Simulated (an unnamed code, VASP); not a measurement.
**One calculation of ZrAl5N6, two programs**

```
Zr Al N
1.0
     2.91468    0.00000    0.00000
    -1.45734    2.52419    0.00000
     0.00000    0.00000   15.55293
Zr Al N
1 5 6
Direct
  0.66667 0.33333 0.50000
  0.33333 0.66667 0.67390
  0.33333 0.66667 0.00000
  0.33333 0.66667 0.32610
  0.66667 0.33333 0.83691
  0.66667 0.33333 0.16309
  0.00000 0.00000 0.59447
  0.00000 0.00000 0.91813
  0.00000 0.00000 0.24529
  0.00000 0.00000 0.75471
  0.00000 0.00000 0.08187
  0.00000 0.00000 0.40553
```

Alike in both runs: task relaxation of cell and atoms; functional PBE; k mesh 12 × 12 × 4; occupations gaussian, width 0.1 eV; no spin polarisation.

```csv
,VASP,unnamed code
version,VASP 6.6.1,unnamed code
potentials or method,"VASP PAW PBE potentials, release 64 (Zr_sv, Al, N)","scalar-relativistic, plane waves, PAW"
plane-wave cutoff (eV),600,420
valence electrons in the cell,57,57
```

|  | VASP | unnamed code | unnamed code less VASP |
| --- | --- | --- | --- |
| gap on the k mesh at the Fermi level, each at its own relaxed structure (eV) | none | none | - |
| relaxed volume (Å³/atom) | 9.51 | 9.52 | +0.010 |
| relaxed length of the cell vector where the two differ most in proportion (Å) | 2.911 | 2.913 | +0.0012 |

A gap of «none» marks a metal or a gap that the smearing closes.

How long it took:

- unnamed code: 285 s of wall time on 1 thread of an Intel Xeon at 2.5 GHz (Skylake/Cascade Lake), started by `dft run input.yaml --threads 1 --pin off --max-ram 2560MiB --backend cpu --events-out ev --progress --plain --runs-dir out`.

Each time is that of a single run on a host shared with other jobs, which can slow it. The unnamed code's time covers its whole relaxation, of 6 steps. The unnamed code was a development build. These times show the scale of the cost.
